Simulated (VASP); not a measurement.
# Si12N16O (a cell with a defect) in VASP: single point with PBE

Aim: the single point of Si12N16O (a cell with a defect) with PBE.

Program: VASP 6.6.1. These are calculated values, not measurements. Logs are shortened: lines on timing, memory, paths and dates and some standing lists are left out, and cuts for length are marked.

### 1 The cell of the first run

The cell holds a defect, 29 atoms: a = 7.664 Å, b = 7.664 Å, c = 5.853 Å, α = 90.00°, β = 90.00°, γ = 120.00°.

### 2 Single point, PBE

The input, INCAR:

```
PREC = Accurate ; ENCUT = 520
EDIFF = 1E-6 ; ISMEAR = -1
SIGMA = 0.01 ; LREAL = False
LASPH = True ; NELM = 120
ALGO = Normal ; ISIF = 2
LWAVE = False ; LCHARG = False
GGA = PE ; NELECT = 136.0
NBANDS = 87 ; GGA_COMPAT = False
```

The input, KPOINTS:

```
Automatic mesh
0
Gamma
  1 1 1
  0.25 0.25 0.25
```

The input, POSCAR:

```
Si12N16O
1.0
    7.6639217138      0.0000000029      0.0000000000
   -3.8319608594      6.6371508953      0.0000000000
    0.0000000000      0.0000000000      5.8525451500
Si N O
12 16 1
Direct
    0.2368560039      0.8351858974      0.3825379076
    0.4194692317      0.2456851770      0.1287062577
    0.8524849280      0.6448596611      0.0973927750
    0.1727993358      0.4080629084      0.3734107091
    0.5907846734      0.7685230250      0.3745263028
    0.7621910320      0.1838096917      0.1245966067
    0.1954797840      0.8412030882      0.8935881053
    0.3996366449      0.2343665528      0.6286566724
    0.8222932462      0.5835795495      0.6112749941
    0.1712234415      0.4208913140      0.8754395205
    0.5841871629      0.7715079010      0.8749878417
    0.7675092789      0.1741427099      0.6238549410
    0.3310200565      0.6692461533      0.3835464813
    0.6776503844      0.3553805575      0.1255511466
    0.9723648923      0.6738768564      0.3680537155
    0.3463968829      0.9877964195      0.1432743512
    0.6466927614      0.6894253862      0.1235858765
    0.3318780038      0.3076311788      0.3764652045
    0.0291285581      0.3312254219      0.1267319462
    0.7043057032      0.0314352437      0.3740877227
    0.3277619495      0.6800129661      0.8760256017
    0.6564458189      0.3245622831      0.6131932634
    0.9645589112      0.6045808047      0.8441071648
    0.2887686774      0.9750868669      0.6335516819
    0.6697912019      0.7001759068      0.6253513103
    0.3318708851      0.3107897840      0.8787505683
    0.0302321672      0.3227258263      0.6208143188
    0.7017136699      0.0352900301      0.8741465599
    0.0148285058     -0.1044425159      0.0076781272
```

Potentials or basis: VASP PAW PBE potentials, release 64 (Si, N, O).

The run is started by

```sh
$ cat potpaw_PBE.64/Si/POTCAR potpaw_PBE.64/N/POTCAR potpaw_PBE.64/O/POTCAR > POTCAR
$ mpirun -np 1 vasp_std > vasp.out
```

OUTCAR:

```text
PREC = Accurate
   ENCUT = 520
   EDIFF = 1E-6
   ISMEAR = -1
   LREAL = False
   LASPH = True
   NELM = 120
   ISIF = 2
   GGA = PE
   NELECT = 136.0

 ion  position               nearest neighbor table
   1  0.237  0.835  0.383-  24 1.74  16 1.75  13 1.75  15 1.77   7 2.88   5 3.00   7 3.01   8 3.03
                             3 3.05   4 3.06   9 3.08   2 3.11
   2  0.419  0.246  0.129-  14 1.72  18 1.76  16 1.77  26 1.78   6 2.89   8 2.93   8 2.93   7 3.02
                             4 3.09   1 3.11
   3  0.852  0.645  0.097-  29 1.77  17 1.78  15 1.79  23 1.82  14 1.94   7 2.58   9 2.87  11 2.98
                             9 3.03   1 3.05   5 3.07
   4  0.173  0.408  0.373-  19 1.73  27 1.73  18 1.74  13 1.75  10 2.92  10 2.94   5 3.01   8 3.06
                             1 3.06  12 3.07   2 3.09   6 3.09
   5  0.591  0.769  0.375-  17 1.72  13 1.74  20 1.75  25 1.76  11 2.92  11 2.93   1 3.00   4 3.01
                            12 3.07   3 3.07   9 3.10   6 3.13
   6  0.762  0.184  0.125-  14 1.73  28 1.77  19 1.77  20 1.78   2 2.89  12 2.92  12 2.93  10 3.09
                             4 3.09  11 3.11   5 3.13
   7  0.195  0.841  0.894-  29 1.76  24 1.77  23 1.82  16 1.85  21 1.95   3 2.58   1 2.88   1 3.01
                             2 3.02   9 3.03   8 3.04  10 3.13
   8  0.400  0.234  0.629-  24 1.73  22 1.73  18 1.75  26 1.75   2 2.93   2 2.93   9 3.00   1 3.03
                             7 3.04   4 3.06  12 3.08  10 3.11
   9  0.822  0.584  0.611-  23 1.70  15 1.74  22 1.74  25 1.79   3 2.87  12 2.95   8 3.00   7 3.03
                             3 3.03   1 3.08   5 3.10
  10  0.171  0.421  0.875-  21 1.73  19 1.75  27 1.77  26 1.81   4 2.92   4 2.94  11 2.96  12 3.08
                             6 3.09   8 3.11   7 3.13
  11  0.584  0.772  0.875-  21 1.73  17 1.74  28 1.75  25 1.80   5 2.92   5 2.93  10 2.96   3 2.98
                            12 3.05   6 3.11
  12  0.768  0.174  0.624-  28 1.73  20 1.74  22 1.74  27 1.75   6 2.92   6 2.93   9 2.95  11 3.05
                             5 3.07   4 3.07   8 3.08  10 3.08
  13  0.331  0.669  0.384-   5 1.74   4 1.75   1 1.75
  14  0.678  0.355  0.126-   2 1.72   6 1.73   3 1.94
  15  0.972  0.674  0.368-   9 1.74   1 1.77   3 1.79
  16  0.346  0.988  0.143-   1 1.75   2 1.77   7 1.85
  17  0.647  0.689  0.124-   5 1.72  11 1.74   3 1.78
  18  0.332  0.308  0.376-   4 1.74   8 1.75   2 1.76
[... 8 lines left out ...]
  27  0.030  0.323  0.621-   4 1.73  12 1.75  10 1.77
  28  0.702  0.035  0.874-  12 1.73  11 1.75   6 1.77
  29  0.015  0.896  0.008-   7 1.76   3 1.77

  LATTYP: Found a hexagonal cell.
 ALAT       =     7.6639217138
 C/A-ratio  =     0.7636488692

  Lattice vectors:

 A1 = (   7.6639217138,   0.0000000029,   0.0000000000)
 A2 = (  -3.8319608594,   6.6371508953,   0.0000000000)
 A3 = (   0.0000000000,   0.0000000000,   5.8525451500)

Analysis of symmetry for initial positions (statically):
=====================================================================
 Subroutine PRICEL returns:
 Original cell was already a primitive cell.

 Routine SETGRP: Setting up the symmetry group for a
 hexagonal supercell.

 Subroutine GETGRP returns: Found  1 space group operations
 (whereof  1 operations were pure point group operations)
 out of a pool of 24 trial point group operations.

The static configuration has the point symmetry C_1 .

Analysis of symmetry for dynamics (positions and initial velocities):
=====================================================================
 Subroutine PRICEL returns:
 Original cell was already a primitive cell.

 Routine SETGRP: Setting up the symmetry group for a
 hexagonal supercell.

 Subroutine GETGRP returns: Found  1 space group operations
 (whereof  1 operations were pure point group operations)
 out of a pool of 24 trial point group operations.

The dynamic configuration has the point symmetry C_1 .

 Subroutine INISYM returns: Found  1 space group operations
 (whereof  1 operations are pure point group operations),
 and found     1 'primitive' translations

----------------------------------------------------------------------------------------

                                     Primitive cell

  volume of cell :     297.6991

  direct lattice vectors                    reciprocal lattice vectors
     7.663921714  0.000000003  0.000000000     0.130481500  0.075333529  0.000000000
    -3.831960859  6.637150895  0.000000000    -0.000000000  0.150667058  0.000000000
     0.000000000  0.000000000  5.852545150     0.000000000  0.000000000  0.170865833

  length of vectors
     7.663921714  7.663921714  5.852545150     0.150667058  0.150667058  0.170865833

  position of ions in fractional coordinates (direct lattice)
     0.236856004  0.835185897  0.382537908
     0.419469232  0.245685177  0.128706258
     0.852484928  0.644859661  0.097392775
     0.172799336  0.408062908  0.373410709
     0.590784673  0.768523025  0.374526303
     0.762191032  0.183809692  0.124596607
[... 21 lines left out ...]
     0.701713670  0.035290030  0.874146560
     0.014828506  0.895557484  0.007678127

  ion indices of the primitive-cell ions
   primitive index   ion index
                 1           1
                 2           2
                 3           3
                 4           4
                 5           5
                 6           6
[... 21 lines left out ...]
                28          28
                29          29

----------------------------------------------------------------------------------------

 KPOINTS: Automatic mesh

Automatic generation of k-mesh.
 Grid dimensions read from file:
 generate k-points for:    1    1    1

 Generating k-lattice:

  Cartesian coordinates                     Fractional coordinates (reciprocal lattice)
     0.130481500  0.075333529  0.000000000     1.000000000 -0.000000000  0.000000000
    -0.000000000  0.150667058  0.000000000     0.000000000  1.000000000  0.000000000
     0.000000000  0.000000000  0.170865833     0.000000000  0.000000000  1.000000000

  Length of vectors
     0.150667058  0.150667058  0.170865833

  Shift w.r.t. Gamma in fractional coordinates (k-lattice)
     0.250000000  0.250000000  0.250000000

 Subroutine IBZKPT returns following result:
 ===========================================

 Found      6 irreducible k-points:

 Following reciprocal coordinates:
            Coordinates               Weight
  0.250000  0.250000  0.250000      2.000000
 -0.250000  0.500000  0.250000      2.000000
  0.500000  0.250000  0.250000      2.000000
 -0.250000 -0.250000  0.250000      2.000000
  0.250000  0.500000  0.250000      2.000000
  0.500000 -0.250000  0.250000      2.000000
   k-points           NKPTS =      6   k-points in BZ     NKDIM =      6   number of bands    NBANDS=     87
   number of dos      NEDOS =    301   number of ions     NIONS =     29
   total plane-waves  NPLWV = 172800
   dimension x,y,z NGX =    60 NGY =   60 NGZ =   48
   dimension x,y,z NGXF=   120 NGYF=  120 NGZF=   96
   ions per type =              12  16   1
   NGX,Y,Z   is equivalent  to a cutoff of  13.02, 13.02, 13.63 a.u.
   NGXF,Y,Z  is equivalent  to a cutoff of  26.03, 26.03, 27.27 a.u.
 SYSTEM =  unknown system
   PREC   = accura    normal or accurate (medium, high low for compatibility)
   ISTART =      0    job   : 0-new  1-cont  2-samecut
   ICHARG =      2    charge: 1-file 2-atom 10-const
   ISPIN  =      1    spin polarized calculation?
   LNONCOLLINEAR =      F non collinear calculations
   LSORBIT =      F    spin-orbit coupling
   LASPH  =      T    aspherical Exc in radial PAW
   ENCUT  =  520.0 eV  38.22 Ry    6.18 a.u.  14.25 14.25 10.88*2*pi/ulx,y,z
   NELM   =    120;   NELMIN=  2; NELMDL= -5     # of ELM steps
   EDIFF  = 0.1E-05   stopping-criterion for ELM
   LREAL  =      F    real-space projection
   EDIFFG = 0.1E-04   stopping-criterion for IOM
   NSW    =      0    number of steps for IOM
   IBRION =     -1    ionic relax: 0-MD 1-quasi-New 2-CG
   NFREE  =      0    steps in history (QN), initial steepest desc. (CG)
   ISIF   =      2    stress and relaxation
   ISYM   =      2    0-nonsym 1-usesym 2-fastsym
   POTIM  = 0.5000    time-step for ionic-motion
   TEBEG  =    0.0;   TEEND  =   0.0 temperature during run
   PSTRESS=    0.0 pullay stress
   NELECT =     136.0000    total number of electrons
   NUPDOWN=      -1.0000    fix difference up-down
   EMIN   =  10.00;   EMAX   =-10.00  energy-range for DOS
   EFERMI =   0.00;   METHOD = LEGACY
   ISMEAR =    -1;   SIGMA  =   0.01  broadening in eV -4-tet -1-fermi 0-gaus
   EFERMI_NEDOS =   21; number of points for ismear=-14 and -15
   IALGO  =     38    algorithm
   IMIX   =      4    mixing-type and parameters
     AMIX     =   0.40;   BMIX     =  1.00
     AMIX_MAG =   1.60;   BMIX_MAG =  1.00
  volume/ion in A,a.u.               =      10.27        69.27
  Fermi-wavevector in a.u.,A,eV,Ry     =   1.260846  2.382653 21.629617  1.589732
  Thomas-Fermi vector in A             =   2.394335
   LORBIT       =      0    0 simple, 1 ext, 2 COOP (PROOUT), +10 PAW based schemes
   GGA     = PE    functional components
   LHFCALC =     F    Hartree Fock is set to
   AEXX    =    0.0000 exact exchange contribution
   IVDW    =     0    specifies the selected vdW correction
   LEPSILON=     F    determine dielectric tensor
   LRPA    =     F    only Hartree local field effects (RPA)
 non-spin polarized calculation
  energy-cutoff  :      520.00
  volume of cell :      297.70
 maximum number of plane-waves:      8005
 NGX is ok and might be reduce to    60
   NGX = 29   NGY = 29   NGZ = 21

 number of electron     135.9999996 magnetization

 Free energy of the ion-electron system (eV)
  ---------------------------------------------------
  ext. energy  EPLUGINS =         0.00000000
  ---------------------------------------------------
  free energy    TOTEN  =      -217.07574330 eV

  energy without entropy =     -217.07574330  energy(sigma->0) =     -217.07574330

 E-fermi :   7.5330     XC(G=0): -11.0209

 val. band max:        7.2635588733   @ k =   0.5000   0.2500   0.2500
 cond. band min:      11.1654965498   @ k =   0.2500   0.2500   0.2500
 fundamental gap:      3.9019376766
 Fermi energy:         7.5329932461

 k-point     1 :       0.2500    0.2500    0.2500
  band No.  band energies     occupation
      1     -11.5917      2.00000
      2     -10.7589      2.00000
      3     -10.4044      2.00000
      4      -9.8563      2.00000
      5      -9.5242      2.00000
      6      -9.1914      2.00000
[... 72 lines left out ...]
     79      13.0764      0.00000
     80      13.2232      0.00000

 k-point     2 :      -0.2500    0.5000    0.2500
  band No.  band energies     occupation
      1     -11.6024      2.00000
      2     -10.7367      2.00000
      3     -10.4016      2.00000
      4      -9.8709      2.00000
      5      -9.4650      2.00000
      6      -9.2271      2.00000
[... 72 lines left out ...]
     79      13.0425      0.00000
     80      13.1879      0.00000
[... 247 lines left out ...]
     79      13.0217      0.00000
     80      13.1937      0.00000

 k-point     6 :       0.5000   -0.2500    0.2500
  band No.  band energies     occupation
      1     -11.5944      2.00000
      2     -10.7529      2.00000
      3     -10.4006      2.00000
      4      -9.8801      2.00000
      5      -9.5041      2.00000
      6      -9.1780      2.00000
[... 72 lines left out ...]
     79      12.9799      0.00000
     80      13.1244      0.00000
 [bands above 80 left out]

------------------------ aborting loop because EDIFF is reached ----------------------------------------

  FORCE on cell =-STRESS in cart. coord.  units (eV):
  Direction    XX          YY          ZZ          XY          YZ          ZX
  --------------------------------------------------------------------------------------
  -------------------------------------------------------------------------------------
  Total       21.8614480     22.0397124     21.6051488      4.8007411      3.0112183      2.4873077
  in kB      117.6554319    118.6148272    116.2760634     25.8369558     16.2059798     13.3863624
  external PRESSURE =     117.5154408 kB  Pullay stress =       0.0000000 kB

 VOLUME and BASIS-vectors are now :
 -----------------------------------------------------------------------------
  energy-cutoff  :      520.00
  volume of cell :      297.70
      direct lattice vectors                 reciprocal lattice vectors
     7.663921714  0.000000003  0.000000000     0.130481500  0.075333529  0.000000000
    -3.831960859  6.637150895  0.000000000    -0.000000000  0.150667058  0.000000000
     0.000000000  0.000000000  5.852545150     0.000000000  0.000000000  0.170865833

 POSITION                                       TOTAL-FORCE (eV/Angst)
 -----------------------------------------------------------------------------------
     -1.38515      5.54325      2.23882        -0.116542     -0.121806     -0.006502
      2.27332      1.63065      0.75326        -0.048712      0.095525     -0.001681
      4.06230      4.28003      0.57000         0.055344     -0.092590     -0.020686
     -0.23936      2.70838      2.18540        -0.027440      0.009715      0.013632
      1.58278      5.10080      2.19193         0.036879     -0.088075      0.020191
      5.13702      1.21997      0.72921         0.101876      0.075212     -0.053251
[... 21 lines left out ...]
      5.24265      0.23423      5.11598        -0.052984      0.068576      0.040593
     -3.31810      5.94395      0.04494        -0.088056      0.124103     -0.047149
 -----------------------------------------------------------------------------------
    total drift:                               -0.001083     -0.000336     -0.000255

  FREE ENERGIE OF THE ION-ELECTRON SYSTEM (eV)
  ---------------------------------------------------
  free  energy   TOTEN  =      -217.0757432967 eV

  energy  without entropy=     -217.0757432967  energy(sigma->0) =     -217.07574330
```

Run time: 4.2 min. Hardware: 1 thread of Intel Xeon (Emerald Rapids), shared host; peak memory 0.48 GiB.

What came out:

| Quantity | Value |
| --- | --- |
| Free energy | -217.0757 eV |
| Largest force | 0.174 eV/Å |

Forces in eV/Å, atoms in the order of the input:
```
Si  -0.117 -0.122 -0.007
Si  -0.049  0.096 -0.002
Si   0.055 -0.093 -0.021
Si  -0.027  0.010  0.014
Si   0.037 -0.088  0.020
Si   0.102  0.075 -0.053
Si   0.041 -0.169 -0.008
Si  -0.019  0.108 -0.035
Si   0.018 -0.046 -0.012
Si  -0.070 -0.023 -0.008
Si   0.061 -0.051  0.015
Si   0.103  0.093 -0.025
N   -0.013  0.004  0.050
N    0.023  0.025 -0.100
N    0.106  0.106  0.002
N    0.010 -0.047 -0.051
N   -0.012 -0.010  0.037
N    0.017 -0.044 -0.005
N   -0.078 -0.093  0.033
N   -0.014  0.084  0.049
N   -0.083  0.026  0.090
N    0.006  0.027 -0.096
N    0.106  0.089  0.075
N    0.004 -0.109  0.027
N   -0.064  0.036  0.015
N    0.047  0.006 -0.037
N   -0.051 -0.083  0.036
N   -0.053  0.069  0.041
O   -0.088  0.124 -0.047
```

Caveat: the cell carries a net charge on a neutralising background, which shifts energy and pressure; the cell is charged against a uniform background, so pressure and absolute levels hang on convention.
